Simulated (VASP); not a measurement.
Here is a VASP 6.6.1 calculation.

The input INCAR:

```
  PREC = Accurate
  ENCUT = 1300
  EDIFF = 1E-6
  ISMEAR = 0
  SIGMA = 0.1
  LREAL = F
  LASPH = T
  NELM = 120
  ALGO = Normal
  ISIF = 2
  LWAVE = F
  LCHARG = F
  GGA = PE
  NBANDS = 21
  GGA_COMPAT = F
```

File KPOINTS:

```
regular mesh
0
Gamma
  12 12 6
```

Contents of POSCAR:

```
SiC5
1.0
    3.5961499694      0.0000000000      0.0000000000
   -1.7980749847      3.1143572293      0.0000000000
    0.0000000000      0.0000000000      8.1945748510
Si C
1 5
Direct
    0.0000000000      0.0000000000      0.5000000000
    0.3333333333      0.6666666667      0.5000000000
    0.0000000000      0.7747883877      0.0000000000
    0.7747883877      0.0000000000      0.0000000000
    0.2252116123      0.2252116123      0.0000000000
    0.6666666667      0.3333333333      0.5000000000
```

Potentials or basis: VASP PAW PBE potentials, release 64 (Si, C_h).

Launch:

```console
$ cat potpaw_PBE.64/Si/POTCAR potpaw_PBE.64/C_h/POTCAR > POTCAR
$ mpirun -np 1 vasp_std > vasp.out
```

(1) Predict the largest force.

(2) What does it give for the pressure?

(3) Estimate the band gap on the k mesh.

Results:

(1) 0.007 eV/Å.

(2) 0.0 GPa.

(3) zero (bands 12 and 13 overlap by 1.45 eV).

Cost: the PBE single point behind this (6 atoms in its input) took 10 min of wall time on one MPI rank of Intel Xeon Platinum 8259CL (Skylake/Cascade Lake). The host was shared with other jobs.
